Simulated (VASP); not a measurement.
Sn4S8F (a cell with a defect): single point with PBE+D3(BJ)

The system is Sn4S8F (a cell with a defect).

```
Sn S F
1.0
    -3.60500   -6.24404    0.00000
     5.40750   -3.12202    0.00000
     0.00000    0.00000    5.46000
Sn S F
4 8 1
Direct
  0.75059 0.50132 0.97361
  0.50802 0.99920 0.99101
  0.25061 0.50034 0.03043
  0.99289 0.99944 0.99058
  0.49590 0.67016 0.73003
  0.51965 0.32725 0.25507
  0.25045 0.16954 0.73804
  0.25029 0.85429 0.26507
  0.00518 0.67000 0.73015
  0.98155 0.32729 0.25540
  0.75033 0.16155 0.70595
  0.75065 0.82625 0.26759
  0.25092 0.49109 0.47469
```

```yaml
Program: VASP 6.6.1
Task: single point
Functional: PBE
Dispersion: D3(BJ)
Potentials_or_basis: VASP PAW PBE potentials, release 64 (Sn_d, S, F)
Cutoff: 520 eV
k_mesh: 2 × 2 × 3
Occupations: gaussian, width 0.05 eV
Spin: collinear spin, zero start
Starting_moments: "[0.0, 0.0, 0.0, 0.0, 0.0, 0.0, 0.0, 0.0, 0.0, 0.0, 0.0, 0.0, 0.0] μB"
Dipole_correction: no
Further_INCAR_settings: ALGO = Normal; EDIFF = 1e-07; NBANDS = 72
```

| Quantity | Value |
| --- | --- |
| Pressure | 7.6 GPa |
| Largest force | 0.035 eV/Å |
| Net moment | 0.00 μB per cell |
| Valence electrons inside the program's atomic spheres | Sn 12.31, 12.30, 12.19 (each value once); S 3.70, 3.72, 3.69, 3.71 (each value once); F 6.05 |
| Dispersion energy per atom | -0.350 eV |

Forces on the atoms (eV/Å):
```
Sn   0.011 -0.005 -0.006
Sn  -0.002  0.020 -0.020
Sn   0.005  0.005 -0.035
Sn  -0.017 -0.007 -0.012
S    0.004 -0.016  0.020
S   -0.002 -0.002  0.004
S    0.021 -0.016  0.004
S   -0.031  0.012  0.011
S    0.012 -0.001  0.007
S   -0.001  0.000 -0.011
S   -0.005 -0.001  0.014
S    0.010  0.000 -0.001
F   -0.003  0.010  0.025
```

Stress tensor (GPa, compression positive):
```
 7.66  0.86  0.67
 0.86  8.66 -0.38
 0.67 -0.38  6.53
```

Levels at points of the mesh, in eV from the Fermi level:
Spin up:
```tsv
k point	band 51	band 52	band 53	band 54	band 55	band 56	band 57	band 58	band 59	band 60
(0.00, 0.00, 0.00)	-0.82	-0.82	-0.52	-0.49	-0.04	0.12	1.54	1.76	2.06	2.28
(0.50, 0.00, 0.00)	-1.10	-0.79	-0.54	-0.43	-0.10	0.30	1.61	1.84	2.77	2.99
(0.00, 0.50, 0.00)	-0.55	-0.50	-0.37	-0.36	-0.29	-0.24	1.58	1.77	2.52	2.55
(0.50, 0.50, 0.00)	-1.11	-0.96	-0.69	-0.46	-0.18	0.04	2.08	2.28	2.43	2.52
```
Spin down:
```
           k point  band 53  band 54  band 55  band 56  band 57  band 58
(0.00, 0.00, 0.00)    -0.52    -0.49    -0.04     0.12     1.54     1.76
(0.50, 0.00, 0.00)    -0.54    -0.43    -0.10     0.30     1.61     1.84
(0.00, 0.50, 0.00)    -0.37    -0.36    -0.29    -0.24     1.58     1.77
(0.50, 0.50, 0.00)    -0.69    -0.46    -0.18     0.04     2.08     2.28
```

Wall time 11 min on 1 thread of Oxide Virtual Turin-like Processor (shared host), peak memory 0.47 GiB.

Caveat: the k points lie up to 0.50 Å⁻¹ apart; no moment was typed at the start, so none could form; spin-orbit coupling is left out, which moves the levels of the heavy elements.
